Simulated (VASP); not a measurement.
Here is a VASP 6.6.1 calculation.

INCAR

```
PREC     = Accurate       # precision mode
ENCUT    = 520            # plane-wave cutoff, eV
EDIFF    = 1E-6           # SCF threshold, eV
ISMEAR   = 0              # smearing method
SIGMA    = 0.05           # smearing width, eV
LREAL    = F              # projectors in reciprocal space
LASPH    = T              # aspherical terms in the spheres
NELM     = 80             # most SCF steps
ALGO     = Normal         # electronic algorithm
ISIF     = 2              # what is computed and relaxed
LWAVE    = F              # write WAVECAR
LCHARG   = F              # write CHGCAR
GGA      = PE             # functional
NBANDS   = 78             # bands
```

Contents of KPOINTS:

```
Automatic mesh
0
Gamma
  3 2 3
```

POSCAR

```
Sc12H
1.0
    6.6200000000      0.0000000000      0.0000000000
   -4.9650000000      8.5996320000      0.0000000000
    0.0000000000      0.0000000000      5.2761400000
Sc H
12 1
Direct
   -0.0004819841     -0.0001266333     -0.0034356556
    0.1665633946      0.2222831163      0.4983599753
    0.0003274051      0.3338774264     -0.0013911685
    0.1666412253      0.5559746045      0.5011572854
    0.0014990638      0.6670106349      0.0000917337
    0.1674911558      0.8885022057      0.4992932333
    0.4996814853     -0.0006254919     -0.0012787758
    0.6663653646      0.2218547259      0.5013801757
    0.5000377518      0.3333317054      0.0016663697
    0.6669576885      0.5558452966      0.5037571027
    0.4992703947      0.6671830841      0.0013341193
    0.6653570155      0.8887825665      0.5000460564
    0.3323123808      0.7794910294      0.7520463824
```

Potentials or basis: VASP PAW PBE potentials, release 64 (Sc_sv, H).

Command:

```bash
$ cat potpaw_PBE.64/Sc_sv/POTCAR potpaw_PBE.64/H/POTCAR > POTCAR
$ mpirun -np 1 vasp_std > vasp.out
```

**Question.** Predict the band gap on the k mesh.

**Answer.** Zero (an odd number of electrons rules out a gap without spin polarisation).

**Question.** Predict the pressure.

**Answer.** -1.0 GPa.

Forces in eV/Å, atoms in the order of the input:
```
Sc  -0.004  0.000 -0.022
Sc   0.000  0.005 -0.005
Sc   0.001  0.005 -0.012
Sc  -0.003  0.014  0.005
Sc  -0.004  0.000  0.007
Sc  -0.007  0.002 -0.008
Sc   0.000  0.007  0.009
Sc  -0.001 -0.006  0.013
Sc   0.000 -0.004  0.006
Sc   0.004  0.000  0.022
Sc  -0.003  0.004  0.006
Sc  -0.006 -0.004  0.003
H    0.023 -0.023 -0.023
```

Caveat: the k points lie up to 0.40 Å⁻¹ apart, too coarse for converged energies and pressures of a metal.

Cost: the PBE single point behind this (13 atoms in its input) needed 12 min of wall time on one MPI rank of AMD EPYC 7R43 (Zen 3). The host was shared with other jobs, which can slow a run.
